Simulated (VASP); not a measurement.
## BeHF: relaxation of cell and atoms with PBE+D3(BJ)

The system is BeHF.

```
CELL_PARAMETERS angstrom
1.22851 0.70928 4.51380
-1.22851 0.70928 4.51380
0.00000 -1.41856 4.51380
ATOMIC_POSITIONS crystal
Be 0.58345 0.58345 0.58345
H 0.99171 0.99171 0.99171
F 0.84081 0.84081 0.84081
```

```
Program                : VASP 6.6.1
Task                   : relaxation of cell and atoms
Functional             : PBE
Dispersion             : D3(BJ)
Potentials or basis    : VASP PAW PBE potentials, release 64 (Be, H, F)
Cutoff                 : 600 eV
k mesh                 : 12 × 12 × 12
Occupations            : gaussian, width 0.02 eV
Spin                   : no spin polarisation
Dipole correction      : no
Further INCAR settings : ALGO = Normal; EDIFF = 1e-07; IBRION = 2; EDIFFG = -0.01; NSW = 100; ISIF = 3
```

```yaml
Relaxed_volume: 7.87 Å³/atom
Relaxed_cell: a = 4.733 Å, b = 4.733 Å, c = 4.733 Å, α = 30.09°, β = 30.09°, γ = 30.09°
Space_group_after_relaxing_to_0.1_Å: R3m (No. 160)
Energy_gained_by_relaxing: 0.0 meV/atom
Ionic_steps: 3
Pressure_after_relaxing: -0.1 GPa
Largest_force_after_relaxing: 0.009 eV/Å
Band_gap_on_the_k_mesh: 2.47 eV (least direct gap 3.35 eV)
Dispersion_energy_per_atom: -0.105 eV
```

Forces on the atoms (eV/Å):
```
Be   0.000  0.000  0.007
H    0.000  0.000 -0.009
F    0.000  0.000  0.001
```

Stress tensor (GPa, compression positive):
```
-0.02  0.00  0.00
 0.00 -0.02  0.00
 0.00  0.00 -0.17
```

Final structure:
```
CELL_PARAMETERS angstrom
1.22873 0.70941 4.51542
-1.22873 0.70941 4.51542
0.00000 -1.41882 4.51542
ATOMIC_POSITIONS crystal
Be 0.58359 0.58359 0.58359
H 0.99170 0.99170 0.99170
F 0.84069 0.84069 0.84069
```

Levels at points of the mesh, in eV from the valence-band top:
```csv
k point,band 2,band 3,band 4,band 5,band 6,band 7,band 8,band 9
"(0.00, 0.00, 0.00)",-8.36,-5.42,-3.93,-3.93,6.98,8.44,14.55,14.55
"(0.50, 0.00, 0.00)",-8.63,-6.32,-4.92,-1.11,2.68,9.32,11.69,12.33
"(0.50, 0.50, 0.00)",-8.59,-6.46,-4.93,-0.88,2.47,9.91,11.78,11.80
"(0.50, 0.50, 0.50)",-9.03,-4.05,-3.93,-3.93,4.57,11.20,14.58,14.58
```

Run time: 4.1 min on 1 thread of Intel Xeon 8481C (shared host), peak memory 0.28 GiB.

A k mesh can miss the band edges.
